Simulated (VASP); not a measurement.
Set up this calculation in VASP 6.6.1, as the native input.

- Task: single point
- Functional: PBE
- Potentials or basis: VASP PAW PBE potentials, release 64 (Co_sv, O_h)
- Cutoff: 1340 eV
- k mesh: 10 × 10 × 10
- Occupations: fermi-dirac, width 0.05 eV
- Spin: collinear spin, ferromagnetic start
- Starting moments: [2.0, 0.0] μB
- Dipole correction: no
- Further INCAR settings: ALGO = Normal; EDIFF = 1e-06; NBANDS = 22

The structure of CoO lies in POSCAR:

```
CoO
1.0
    0.0000000000      2.2957989903      2.2957989903
    2.2957989903      0.0000000000      2.2957989903
    2.2957989903      2.2957989903      0.0000000000
Co O
1 1
Direct
    0.0000000000      0.0000000000      0.0000000000
    0.2500000000      0.2500000000      0.2500000000
```

One way to write it, as run:

INCAR

```
ALGO = Normal ; EDIFF = 1E-6
ENCUT = 1340 ; GGA = PE
GGA_COMPAT = F ; ISIF = 2
ISMEAR = -1 ; ISPIN = 2
LASPH = T ; LCHARG = T
LELF = T ; LMAXMIX = 4
LORBIT = 11 ; LREAL = F
LVHAR = T ; LWAVE = F
MAGMOM = 2 0 ; NBANDS = 22
NELM = 200 ; PREC = Accurate
SIGMA = 0.05
```

KPOINTS

```
k-points
0
Gamma
  10 10 10
```

Potentials or basis: VASP PAW PBE potentials, release 64 (Co_sv, O_h).

Run with:

```sh
$ cat potpaw_PBE.64/Co_sv/POTCAR potpaw_PBE.64/O_h/POTCAR > POTCAR
$ mpirun -np 1 vasp_std > vasp.out
```

Results of the run:

* Pressure: -6.8 GPa
* Net moment: 2.91 μB per cell
* Site moments: Co +2.44; O +0.24 μB
* Valence electrons inside the program's atomic spheres: Co 14.90; O 3.33

Caveat: the cell stands under tension; a cell with one magnetic atom can't hold antiferromagnetic order, which such compounds often take.

Wall time 3.2 min on 1 thread of Intel(R) Xeon(R) Platinum 8488C (Sapphire Rapids), with other jobs on the host, peak memory 0.38 GiB.
